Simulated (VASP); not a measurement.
Wanted: the native input for a VASP 6.6.1 run.

| Property | Result |
| --- | --- |
| Task | single point |
| Functional | PBEsol |
| Potentials or basis | VASP PAW PBE potentials, release 64 (Ta_pv, Se) |
| Cutoff | 520 eV |
| k mesh | 3 × 3 × 1 |
| Occupations | fermi-dirac, width 0.05 eV |
| Spin | no spin polarisation |
| Dipole correction | no |
| Further INCAR settings | LREAL = Auto; ALGO = Normal; EDIFF = 1e-06; NBANDS = 106 |

The structure of Ta8Se15 (a cell with a defect) lies in POSCAR:

```
Ta8Se15
1.0
    6.8421936900      0.0000014300      0.0000000000
   -3.4210956000      5.9255142700      0.0000000000
    0.0000000000      0.0000000000     12.6770044300
Ta Se
8 15
Direct
   -0.0042157794     -0.0242466708      0.2451170556
   -0.0136300650     -0.0092661967      0.7548863024
   -0.0243464716      0.5201084487      0.2372988048
   -0.0007812955      0.5002137985      0.7541614466
    0.4948030898     -0.0016168567      0.2444734493
    0.5048157599     -0.0075837674      0.7558246156
    0.5408572822      0.5365536360      0.2354418993
    0.5059346816      0.5104043529      0.7550435162
    0.1718452082      0.3419390557      0.1379220943
    0.3312902011      0.1633671749      0.6297646297
    0.3312005341      0.1651234782      0.8827223388
    0.1715315266      0.8365445645      0.1066588726
    0.3318830932      0.6645834177      0.6223139736
    0.1533899504      0.7997045598      0.3820027063
    0.3307497130      0.6630173092      0.8879662433
    0.6591305339      0.3322321013      0.1064806759
    0.8328990207      0.1681257969      0.6223326689
    0.5724196214      0.3104721544      0.3807593526
    0.8356711424      0.1696353699      0.8869934583
    0.6880316736      0.8622895471      0.1078003883
    0.8324671334      0.6635150352      0.6212070875
    0.6778924110      0.8547791466      0.3789861419
    0.8334806243      0.6638957614      0.8876757173
```

These files were run (other wordings do the same):

INCAR

```
SYSTEM = Ta8Se15
PREC = Accurate ; ENCUT = 520
EDIFF = 1E-6 ; ISMEAR = -1
SIGMA = 0.05 ; LREAL = Auto
LASPH = .TRUE. ; NELM = 80
ALGO = Normal ; ISIF = 2
LWAVE = .FALSE. ; LCHARG = .TRUE.
GGA = PS ; LELF = .TRUE.
LVHAR = .TRUE. ; NBANDS = 106
```

KPOINTS

```
regular mesh
0
G
  3 3 1
  0 0 0
```

Potentials or basis: VASP PAW PBE potentials, release 64 (Ta_pv, Se).

Command:

```console
$ cat potpaw_PBE.64/Ta_pv/POTCAR potpaw_PBE.64/Se/POTCAR > POTCAR
$ mpirun -np 1 vasp_std > vasp.out
```

Results of the run:

```yaml
Pressure: 0.2 GPa
Largest_force: 1.220 eV/Å
Band_gap_on_the_k_mesh: zero (bands 89 and 90 overlap by 0.14 eV)
```

Caveat: the k points lie up to 0.50 Å⁻¹ apart; the PAW data sets were made with another functional, which shifts forces and pressure a little; spin-orbit coupling is left out, which moves the levels of the heavy elements.

It took 9.2 min on 1 thread of Oxide Virtual Turin-like Processor, on a shared host, peak memory 0.62 GiB.
